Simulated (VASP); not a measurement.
# BN in VASP: notebook, part 2 of 2

VASP 6.6.1. The steps go on from the part before.

## (3) Single point, r2SCAN

POSCAR

```
BN
1.0
    2.5050000000      0.0000000000      0.0000000000
   -1.2525000000      2.1693936365      0.0000000000
    0.0000000000      0.0000000000     28.0000000000
B N
1 1
Direct
    0.3333333333      0.6666666667      0.5153035714
    0.6666666667      0.3333333333      0.4846964286
```

INCAR.step1

```
  PREC = Accurate
  ENCUT = 580
  ISMEAR = 0
  SIGMA = 0.02
  LREAL = F
  LASPH = T
  NELM = 120
  LDIPOL = T
  IDIPOL = 3
  DIPOL = 0.5 0.5 0.500
  NBANDS = 11
  GGA = PE
  ALGO = Normal
  EDIFF = 1E-5
  LWAVE = T
  LCHARG = F
  GGA_COMPAT = F
  NELMDL = -8
```

INCAR.step2

```
  PREC = Accurate
  ENCUT = 580
  EDIFF = 1E-6
  ISMEAR = 0
  SIGMA = 0.02
  LREAL = F
  LASPH = T
  NELM = 120
  ALGO = Normal
  ISIF = 2
  LWAVE = F
  LCHARG = F
  LDIPOL = T
  IDIPOL = 3
  DIPOL = 0.5 0.5 0.500
  METAGGA = R2SCAN
  LMIXTAU = T
  NBANDS = 11
  ISTART = 1
  GGA_COMPAT = F
```

KPOINTS

```
regular mesh
0
Gamma
  12 12 1
```

Potentials or basis: VASP PAW PBE potentials, release 64 (B, N).

Command:

```bash
$ cat potpaw_PBE.64/B/POTCAR potpaw_PBE.64/N/POTCAR > POTCAR
$ cp INCAR.step1 INCAR
$ mpirun -np 1 vasp_std > vasp.out
$ cp INCAR.step2 INCAR
$ mpirun -np 1 vasp_std > vasp.out
```

OUTCAR:

```text
PREC = Accurate
   ENCUT = 580
   EDIFF = 1E-6
   ISMEAR = 0
   LREAL = F
   LASPH = T
   NELM = 120
   ISIF = 2
   METAGGA = R2SCAN
   ISTART = 1

 ion  position               nearest neighbor table
   1  0.333  0.667  0.515-   2 1.68   2 1.68   2 1.68
   2  0.667  0.333  0.485-   1 1.68   1 1.68   1 1.68

  LATTYP: Found a hexagonal cell.
 ALAT       =     2.5050000000
 C/A-ratio  =    11.1776447106

  Lattice vectors:

 A1 = (   2.5050000000,   0.0000000000,   0.0000000000)
 A2 = (  -1.2525000000,   2.1693936365,   0.0000000000)
 A3 = (   0.0000000000,   0.0000000000,  28.0000000000)

Analysis of symmetry for initial positions (statically):
=====================================================================
 Subroutine PRICEL returns:
 Original cell was already a primitive cell.

 Routine SETGRP: Setting up the symmetry group for a
 hexagonal supercell.

 Subroutine GETGRP returns: Found  6 space group operations
 (whereof  6 operations were pure point group operations)
 out of a pool of 24 trial point group operations.

The static configuration has the point symmetry C_3v.

Analysis of symmetry for dynamics (positions and initial velocities):
=====================================================================
 Subroutine PRICEL returns:
 Original cell was already a primitive cell.

 Routine SETGRP: Setting up the symmetry group for a
 hexagonal supercell.

 Subroutine GETGRP returns: Found  6 space group operations
 (whereof  6 operations were pure point group operations)
 out of a pool of 24 trial point group operations.

The dynamic configuration has the point symmetry C_3v.

 Subroutine INISYM returns: Found  6 space group operations
 (whereof  6 operations are pure point group operations),
 and found     1 'primitive' translations

----------------------------------------------------------------------------------------

                                     Primitive cell

  volume of cell :     152.1613

[... 114 lines left out ...]
 Gauss-broadening in eV      SIGMA  =   0.02
  energy-cutoff  :      580.00
  volume of cell :      152.16
 maximum number of plane-waves:      4923
 NGX is ok and might be reduce to    20
   NGX =  9   NGY =  9   NGZ =109

 number of electron       8.0000000 magnetization

 dipolmoment           0.000000      0.000000     -0.086296 electrons x Angstroem

 Free energy of the ion-electron system (eV)
  ---------------------------------------------------
  ext. energy  EPLUGINS =         0.00000000
  ---------------------------------------------------
  free energy    TOTEN  =       -13.89632305 eV

  energy without entropy =      -13.89540978  energy(sigma->0) =      -13.89586642

 E-fermi :  -4.4471     XC(G=0):  -1.7668

 val. band max:       -4.4482919502   @ k =   0.1667  -0.0000   0.0000
 cond. band min:      -4.3982835807   @ k =   0.0833   0.0000   0.0000
 fundamental gap:      0.0500083695
 Fermi energy:        -4.4471338920

 k-point     1 :       0.0000    0.0000    0.0000
  band No.  band energies     occupation
      1     -23.0142      2.00000
      2     -11.6630      2.00000
      3      -4.9927      2.00000
      4      -3.7119      0.00000
      5      -3.7119      0.00000
      6      -0.5509      0.00000
      7       0.0932      0.00000
      8       1.0012      0.00000
      9       2.1597      0.00000
     10       2.6380      0.00000
     11       3.0045      0.00000
[... 239 lines left out ...]
 k-point    19 :       0.3333    0.3333    0.0000
  band No.  band energies     occupation
      1     -18.6683      2.00000
      2     -11.4467      2.00000
      3     -10.7818      2.00000
      4      -6.6030      2.00000
      5      -2.8778      0.00000
      6       0.9947      0.00000
      7       4.5172      0.00000
      8       9.1167      0.00000
      9       9.3794      0.00000
     10       9.8888      0.00000
     11      10.2095      0.00000

------------------------ aborting loop because EDIFF is reached ----------------------------------------

 vacuum level on the upper side and lower side of the slab       (xc-potential included)        -1.410         1.412

  FORCE on cell =-STRESS in cart. coord.  units (eV):
  Direction    XX          YY          ZZ          XY          YZ          ZX
  --------------------------------------------------------------------------------------
  -------------------------------------------------------------------------------------
  Total       -0.8853617     -0.8853617     -8.2567224      0.0000000     -0.0000000      0.0000000
  in kB       -9.3223884     -9.3223884    -86.9389004      0.0000000     -0.0000000      0.0000000
  external PRESSURE =     -35.1945590 kB  Pullay stress =       0.0000000 kB

 VOLUME and BASIS-vectors are now :
 -----------------------------------------------------------------------------
  energy-cutoff  :      580.00
  volume of cell :      152.16
      direct lattice vectors                 reciprocal lattice vectors
     2.505000000  0.000000000  0.000000000     0.399201597  0.230479149  0.000000000
    -1.252500000  2.169393637  0.000000000     0.000000000  0.460958299  0.000000000
     0.000000000  0.000000000 28.000000000     0.000000000  0.000000000  0.035714286

 POSITION                                       TOTAL-FORCE (eV/Angst)
 -----------------------------------------------------------------------------------
     -0.00000      1.44626     14.42850        -0.000000      0.000000     -9.620029
      1.25250      0.72313     13.57150         0.000000     -0.000000      9.620029
 -----------------------------------------------------------------------------------
    total drift:                               -0.000000      0.000000     -0.000000

  FREE ENERGIE OF THE ION-ELECTRON SYSTEM (eV)
  ---------------------------------------------------
  free  energy   TOTEN  =       -13.8963230496 eV

  energy  without entropy=      -13.8954097822  energy(sigma->0) =      -13.89586642

 vacuum level on the upper side and lower side of the slab        -0.329         2.544
```

OUTCAR.step1:

```text
PREC = Accurate
   ENCUT = 580
   ISMEAR = 0
   LREAL = F
   LASPH = T
   NELM = 120
   GGA = PE
[... 486 lines left out ...]
     -0.00000      1.44626     14.42850         0.000000      0.000000     -8.687638
      1.25250      0.72313     13.57150        -0.000000      0.000000      8.687638
 -----------------------------------------------------------------------------------
    total drift:                               -0.000000      0.000000      0.000137

  FREE ENERGIE OF THE ION-ELECTRON SYSTEM (eV)
  ---------------------------------------------------
  free  energy   TOTEN  =       -12.5822925208 eV

  energy  without entropy=      -12.5817802991  energy(sigma->0) =      -12.58203641

 vacuum level on the upper side and lower side of the slab        -0.198         2.407
```

OSZICAR.step1:

```text
N       E                     dE             d eps       ncg     rms          rms(c)
DAV:   1     0.654153431291E+02    0.65415E+02   -0.29906E+03   418   0.550E+02
DAV:   2    -0.684097192728E+01   -0.72256E+02   -0.58122E+02   658   0.990E+01
DAV:   3    -0.141970755677E+02   -0.73561E+01   -0.73400E+01   606   0.502E+01
[... 15 lines left out ...]
DAV:  19    -0.125822016771E+02   -0.60539E-04   -0.75556E-06   574   0.111E-02    0.571E-03
DAV:  20    -0.125822565608E+02   -0.54884E-04   -0.12976E-05   501   0.132E-02    0.486E-03
DAV:  21    -0.125822683098E+02   -0.11749E-04   -0.32872E-06   548   0.688E-03    0.826E-04
DAV:  22    -0.125822826086E+02   -0.14299E-04   -0.83796E-07   496   0.228E-03    0.127E-03
DAV:  23    -0.125822925208E+02   -0.99122E-05   -0.93138E-07   515   0.227E-03
   1 F= -.12582293E+02 E0= -.12582036E+02  d E =-.512222E-03
```

It took 2.5 min on 1 thread of AMD EPYC 9R45 (Zen 5), shared host; peak memory 0.29 GiB.

What came out:

```yaml
Free_energy: -13.8963 eV
Largest_force: 9.620 eV/Å
Band_gap_on_the_k_mesh: zero (band 4 reaches -3.71 eV, above the bottom of band 5 at -4.45 eV)
```

Forces in eV/Å, atoms in the order of the input:
```
B    0.000  0.000 -9.620
N    0.000  0.000  9.620
```

Caveat: the PAW data sets were made with another functional, which shifts forces and pressure a little.
